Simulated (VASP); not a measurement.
Pb:

```
CELL_PARAMETERS angstrom
0.00000 2.47502 2.47502
2.47502 0.00000 2.47502
2.47502 2.47502 0.00000
ATOMIC_POSITIONS crystal
Pb 0.00000 0.00000 0.00000
```

Base run:

| Quantity | Value |
| --- | --- |
| Program | VASP 6.6.1 |
| Functional | PBE0 |
| Potentials or basis | VASP PAW PBE potentials, release 64 (Pb_d) |
| Cutoff | 520 eV |
| k mesh | 7 × 7 × 7 |
| Occupations | fermi-dirac, width 0.05 eV |
| Spin | non-collinear spin, zero start, spin-orbit coupling |
| Starting moments | [[0.0, 0.0, 0.0]] μB |

Its results: pressure 1.4 GPa; net moment 0.00 μB per cell.

The run is repeated on the same cell with these changes: k mesh from 7 × 7 × 7 to 4 × 4 × 4. What comes out?

Pressure -0.2 GPa; net moment 0.05 μB per cell.

Caveats: some runs use coarse meshes; the PAW data sets were made with another functional, which shifts forces and pressure a little; a moment this small can come from the mesh or the smearing (at least some runs).

Of two timed runs behind this (PBE0 single point with spin-orbit coupling), the shorter took 37 min of wall time and the longer 49 min, on 1 to 4 MPI ranks of Intel Xeon Platinum 8488C (Sapphire Rapids). Launch command of the longer: `mpirun -np 1 vasp_ncl > vasp.out`. The hosts were shared with other jobs.
